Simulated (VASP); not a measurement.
# Pt (Fm-3m) in VASP: notebook

Pt is run at these levels: LDA; tasks: relaxation of cell and atoms, single point.

Program: VASP 6.6.1. These are calculated values, not measurements. Logs are shortened: lines on timing, memory, paths and dates and some standing lists are left out, and cuts for length are marked.

## Step 1: The cell of the first run

It takes space group Fm-3m (No. 225, cubic). The conventional cell has a = 3.922 Å, b = 3.922 Å, c = 3.922 Å, α = 90.00°, β = 90.00°, γ = 90.00°. Within 3.7 Å of Pt (site symmetry m-3m) lie 12 Pt at 2.77 Å.

## Step 2: Relaxation of cell and atoms, LDA

INCAR reads:

```
SYSTEM = Pt
  PREC = Accurate
  ENCUT = 500
  EDIFF = 1E-7
  ISMEAR = 1
  SIGMA = 0.05
  LREAL = .FALSE.
  LASPH = .TRUE.
  NELM = 120
  ALGO = Normal
  ISIF = 3
  LWAVE = .FALSE.
  LCHARG = .FALSE.
  IBRION = 2
  NSW = 50
  EDIFFG = -0.03
  GGA_COMPAT = .FALSE.
  NELMIN = 4
```

KPOINTS reads:

```
regular mesh
0
G
  9 9 9
  0 0 0
```

POSCAR reads:

```
Pt
1.0
    0.0000000000      1.9609000000      1.9609000000
    1.9609000000      0.0000000000      1.9609000000
    1.9609000000      1.9609000000      0.0000000000
Pt
1
Direct
    0.0000000000      0.0000000000      0.0000000000
```

Potentials or basis: VASP PAW LDA potentials, release 64 (Pt).

On the command line:

```console
$ cat potpaw_LDA.64/Pt/POTCAR > POTCAR
$ mpirun -np 1 vasp_std > vasp.out
```

OUTCAR:

```text
SYSTEM = Pt
   PREC = Accurate
   ENCUT = 500
   EDIFF = 1E-7
   ISMEAR = 1
   LREAL = .FALSE.
   LASPH = .TRUE.
   NELM = 120
   ISIF = 3
   IBRION = 2
   NSW = 50
   EDIFFG = -0.03
   NELMIN = 4

 ion  position               nearest neighbor table
   1  0.000  0.000  0.000-

  LATTYP: Found a face centered cubic cell.
 ALAT       =     3.9218000000

  Lattice vectors:

 A1 = (   0.0000000000,   1.9609000000,   1.9609000000)
 A2 = (   1.9609000000,   0.0000000000,   1.9609000000)
 A3 = (   1.9609000000,   1.9609000000,   0.0000000000)

Analysis of symmetry for initial positions (statically):
=====================================================================
 Subroutine PRICEL returns:
 Original cell was already a primitive cell.

 Routine SETGRP: Setting up the symmetry group for a
 face centered cubic supercell.

 Subroutine GETGRP returns: Found 48 space group operations
 (whereof 48 operations were pure point group operations)
 out of a pool of 48 trial point group operations.

The static configuration has the point symmetry O_h .

Analysis of symmetry for dynamics (positions and initial velocities):
=====================================================================
 Subroutine PRICEL returns:
 Original cell was already a primitive cell.

 Routine SETGRP: Setting up the symmetry group for a
 face centered cubic supercell.

 Subroutine GETGRP returns: Found 48 space group operations
 (whereof 48 operations were pure point group operations)
 out of a pool of 48 trial point group operations.

The dynamic configuration has the point symmetry O_h .

 Subroutine INISYM returns: Found 48 space group operations
 (whereof 48 operations are pure point group operations),
 and found     1 'primitive' translations

----------------------------------------------------------------------------------------

                                     Primitive cell

  volume of cell :      15.0798

  direct lattice vectors                    reciprocal lattice vectors
     0.000000000  1.960900000  1.960900000    -0.254984956  0.254984956  0.254984956
     1.960900000  0.000000000  1.960900000     0.254984956 -0.254984956  0.254984956
     1.960900000  1.960900000  0.000000000     0.254984956  0.254984956 -0.254984956

  length of vectors
     2.773131374  2.773131374  2.773131374     0.441646899  0.441646899  0.441646899

  position of ions in fractional coordinates (direct lattice)
     0.000000000  0.000000000  0.000000000

  ion indices of the primitive-cell ions
[... 92 lines left out ...]
   IMIX   =      4    mixing-type and parameters
     AMIX     =   0.40;   BMIX     =  1.00
     AMIX_MAG =   1.60;   BMIX_MAG =  1.00
  volume/ion in A,a.u.               =      15.08       101.76
  Fermi-wavevector in a.u.,A,eV,Ry     =   1.427609  2.697791 27.729605  2.038068
  Thomas-Fermi vector in A             =   2.547760
   LORBIT       =      0    0 simple, 1 ext, 2 COOP (PROOUT), +10 PAW based schemes
   GGA     = CA    functional components
   LHFCALC =     F    Hartree Fock is set to
   AEXX    =    0.0000 exact exchange contribution
   IVDW    =     0    specifies the selected vdW correction
   LEPSILON=     F    determine dielectric tensor
   LRPA    =     F    only Hartree local field effects (RPA)
 conjugate gradient relaxation of ions
 non-spin polarized calculation
 Methfessel and Paxton  Order N= 1 SIGMA  =   0.05
  energy-cutoff  :      500.00
  volume of cell :       15.08
 maximum number of plane-waves:       390
   NGX = 11   NGY = 11   NGZ = 11

--------------------------------------- Ionic step        1  -------------------------------------------

 number of electron      10.0000001 magnetization

 Free energy of the ion-electron system (eV)
  ---------------------------------------------------
  ext. energy  EPLUGINS =         0.00000000
  ---------------------------------------------------
  free energy    TOTEN  =        -7.53119824 eV

  energy without entropy =       -7.53119978  energy(sigma->0) =       -7.53119875

------------------------ aborting loop because EDIFF is reached ----------------------------------------

  FORCE on cell =-STRESS in cart. coord.  units (eV):
  Direction    XX          YY          ZZ          XY          YZ          ZX
  --------------------------------------------------------------------------------------
  -------------------------------------------------------------------------------------
  Total       -0.5691463     -0.5691463     -0.5691463      0.0000000      0.0000000      0.0000000
  in kB      -60.4697456    -60.4697456    -60.4697456      0.0000000      0.0000000      0.0000000
  external PRESSURE =     -60.4697456 kB  Pullay stress =       0.0000000 kB
[... 57 lines left out ...]
--------------------------------------- Ionic step        3  -------------------------------------------

 number of electron      10.0000000 magnetization

 Free energy of the ion-electron system (eV)
  ---------------------------------------------------
  ext. energy  EPLUGINS =         0.00000000
  ---------------------------------------------------
  free energy    TOTEN  =        -7.53714402 eV

  energy without entropy =       -7.53710587  energy(sigma->0) =       -7.53713130

 E-fermi :  11.5661     XC(G=0): -13.8041

 val. band max:       11.5171154477   @ k =   0.4444   0.4444   0.0000
 cond. band min:      11.5725465740   @ k =   0.4444   0.1111   0.0000
 fundamental gap:      0.0554311263
 Fermi energy:        11.5661205992

 k-point     1 :       0.0000    0.0000    0.0000
  band No.  band energies     occupation
      1       1.0622      2.00000
      2       7.5939      2.00000
      3       7.5939      2.00000
      4       7.5939      2.00000
      5       9.8650      2.00000
      6       9.8650      2.00000
      7      26.0953      0.00000
      8      31.1371      0.00000
      9      31.1371      0.00000
[... 265 lines left out ...]
 k-point    24 :       0.4444    0.4444    0.0000
  band No.  band energies     occupation
      1       4.2835      2.00000
      2       4.7391      2.00000
      3      11.5171      2.04587
      4      11.8218     -0.00000
      5      11.8218     -0.00000
      6      12.4460     -0.00000
      7      21.7013      0.00000
      8      23.3513      0.00000
      9      23.3513      0.00000

 [... further k-points ...]

------------------------ aborting loop because EDIFF is reached ----------------------------------------

  FORCE on cell =-STRESS in cart. coord.  units (eV):
  Direction    XX          YY          ZZ          XY          YZ          ZX
  --------------------------------------------------------------------------------------
  -------------------------------------------------------------------------------------
  Total       -0.0151150     -0.0151150     -0.0151150      0.0000000      0.0000000     -0.0000000
  in kB       -1.6385978     -1.6385978     -1.6385978      0.0000000      0.0000000     -0.0000000
  external PRESSURE =      -1.6385978 kB  Pullay stress =       0.0000000 kB
[... 16 lines left out ...]
  FREE ENERGIE OF THE ION-ELECTRON SYSTEM (eV)
  ---------------------------------------------------
  free  energy   TOTEN  =        -7.5371440154 eV

  energy  without entropy=       -7.5371058666  energy(sigma->0) =       -7.53713130

 reached required accuracy - stopping structural energy minimisation
```

OSZICAR:

```text
N       E                     dE             d eps       ncg     rms          rms(c)
DAV:   1     0.366976329886E+02    0.36698E+02   -0.53219E+03   646   0.100E+03
DAV:   2    -0.740510210586E+01   -0.44103E+02   -0.42702E+02   667   0.187E+02
DAV:   3    -0.795977289983E+01   -0.55467E+00   -0.53485E+00   742   0.208E+01
[... 21 lines left out ...]
DAV:   3    -0.753647066726E+01    0.19649E-01   -0.93268E-02   663   0.260E+00    0.108E+00
DAV:   4    -0.753702048345E+01   -0.54982E-03   -0.23883E-03   710   0.363E-01    0.218E-01
DAV:   5    -0.753713063461E+01   -0.11015E-03   -0.11582E-04   802   0.639E-02    0.294E-02
DAV:   6    -0.753714392730E+01   -0.13293E-04   -0.45294E-06   716   0.126E-02    0.265E-03
DAV:   7    -0.753714401536E+01   -0.88060E-07   -0.63795E-08   700   0.202E-03
   3 F= -.75371440E+01 E0= -.75371313E+01  d E =-.594577E-02
```

Wall time 16 s (1 thread of Intel Xeon 8481C, shared host); peak memory 0.12 GiB.

What came out:

- Free energy: -7.5371 eV
- Relaxed volume: 14.78 Å³/atom
- Relaxed cell: a = 2.755 Å, b = 2.755 Å, c = 2.755 Å, α = 60.00°, β = 60.00°, γ = 60.00°
- Space group after relaxing (to 0.1 Å): Fm-3m (No. 225)
- Energy gained by relaxing: 5.9 meV/atom
- Ionic steps: 3
- Pressure after relaxing: -0.2 GPa
- Band gap on the k mesh: zero (bands 5 and 6 overlap by 2.14 eV)

The path:
```
step  energy change (eV)  largest force (eV/Å)  pressure (GPa)  volume (Å³)
   1              0.0000                0.0000           -6.05        15.08
   2              0.0545                0.0000           23.02        13.87
   3             -0.0059                0.0000           -0.16        14.78
```

Final structure:
```
CELL_PARAMETERS angstrom
0.00000 1.94778 1.94778
1.94778 0.00000 1.94778
1.94778 1.94778 0.00000
ATOMIC_POSITIONS crystal
Pt 0.00000 0.00000 0.00000
```

Levels at points of the mesh, in eV from the Fermi level:
| k point | band 3 | band 4 | band 5 | band 6 | band 7 | band 8 |
| --- | --- | --- | --- | --- | --- | --- |
| (0.00, 0.00, 0.00) | -3.97 | -3.97 | -1.70 | -1.70 | 14.53 | 19.57 |

Caveat: spin-orbit coupling is left out, which moves the levels of the heavy elements. LDA usually gives volumes a few per cent too small.

## Step 3: Single point, LDA

This run uses another cell than the first one, of 14.73 Å³/atom.

INCAR reads:

```
SYSTEM = Pt
ALGO = Normal
EDIFF = 1E-6
ENCUT = 500
GGA_COMPAT = .False.
ISIF = 2
ISMEAR = 1
LASPH = .True.
LCHARG = .False.
LREAL = .False.
LWAVE = .False.
NBANDS = 11
NELM = 120
PREC = Accurate
SIGMA = 0.05
```

KPOINTS reads:

```
k-points
0
Gamma
  9 9 9
  0 0 0
```

POSCAR reads:

```
Pt
1.0
    0.0000000000      1.9457592609      1.9457592609
    1.9457592609      0.0000000000      1.9457592609
    1.9457592609      1.9457592609      0.0000000000
Pt
1
Direct
    0.0000000000      0.0000000000      0.0000000000
```

Potentials or basis: VASP PAW LDA potentials, release 64 (Pt).

On the command line:

```console
$ cat potpaw_LDA.64/Pt/POTCAR > POTCAR
$ mpirun -np 1 vasp_std > vasp.out
```

It took 5 s on 1 thread of Intel Xeon 8481C, shared host; peak memory 0.12 GiB.

Results (log left out):

| Item | Value |
| --- | --- |
| Free energy | -7.5367 eV |
| Pressure | 0.8 GPa |
| Band gap on the k mesh | zero (bands 5 and 6 overlap by 2.15 eV) |

Levels at points of the mesh, in eV from the Fermi level:
```tsv
k point	band 2	band 3	band 4	band 5	band 6	band 7	band 8	band 9
(0.00, 0.00, 0.00)	-3.99	-3.99	-3.99	-1.71	-1.71	14.52	19.58	19.58
```

Caveat: spin-orbit coupling is left out, which moves the levels of the heavy elements.

The gap in the log of VASP goes by the Fermi energy; the results here count the filled bands.